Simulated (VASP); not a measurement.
AsH3: single point with PBE

Crystal: AsH3.

```
H As
1.0
     3.26014    0.00000    0.00000
    -1.63007    2.82336    0.00000
     0.00000    0.00000    7.99803
H As
6 2
Direct
  0.00000 0.00000 0.25000
  0.00000 0.00000 0.75000
  0.33333 0.66667 0.46404
  0.66667 0.33333 0.96404
  0.33333 0.66667 0.03596
  0.66667 0.33333 0.53596
  0.33333 0.66667 0.25000
  0.66667 0.33333 0.75000
```

```json
{
  "Program": "VASP 6.6.1",
  "Task": "single point",
  "Functional": "PBE",
  "Potentials or basis": "VASP PAW PBE potentials, release 64 (H, As)",
  "Cutoff": "500 eV",
  "k mesh": "6 × 6 × 2",
  "Occupations": "gaussian, width 0.1 eV",
  "Spin": "no spin polarisation"
}
```

```json
{
  "Pressure": "0.0 GPa",
  "Largest force": "0.027 eV/Å",
  "Band gap on the k mesh": "zero (bands 8 and 9 overlap by 2.95 eV)"
}
```

Forces in eV/Å, atoms in the order of the input:
```
H    0.000  0.000  0.000
H    0.000  0.000  0.000
H    0.000  0.000  0.027
H    0.000  0.000  0.027
H    0.000  0.000 -0.027
H    0.000  0.000 -0.027
As   0.000  0.000  0.000
As   0.000  0.000  0.000
```

Stress tensor (GPa, compression positive):
```
-0.21  0.00  0.00
 0.00 -0.21  0.00
 0.00  0.00  0.35
```

Levels at points of the mesh, in eV from the Fermi level:
| k point | band 6 | band 7 | band 8 | band 9 | band 10 | band 11 |
| --- | --- | --- | --- | --- | --- | --- |
| (0.00, 0.00, 0.00) | 0.40 | 2.52 | 2.52 | 2.65 | 2.65 | 2.88 |
| (0.50, 0.00, 0.00) | -4.54 | -0.41 | -0.36 | 0.32 | 0.64 | 2.88 |
| (0.00, 0.00, 0.50) | -0.69 | 2.59 | 2.59 | 2.59 | 2.59 | 3.61 |
| (0.50, 0.00, 0.50) | -5.10 | -0.64 | -0.64 | 0.47 | 0.47 | 2.88 |

It took 20 s on 1 thread of AMD EPYC (Zen 3), with other jobs on the host, peak memory 0.14 GiB.

Caveat: the k points lie up to 0.39 Å⁻¹ apart, too coarse for converged energies and pressures of a metal.
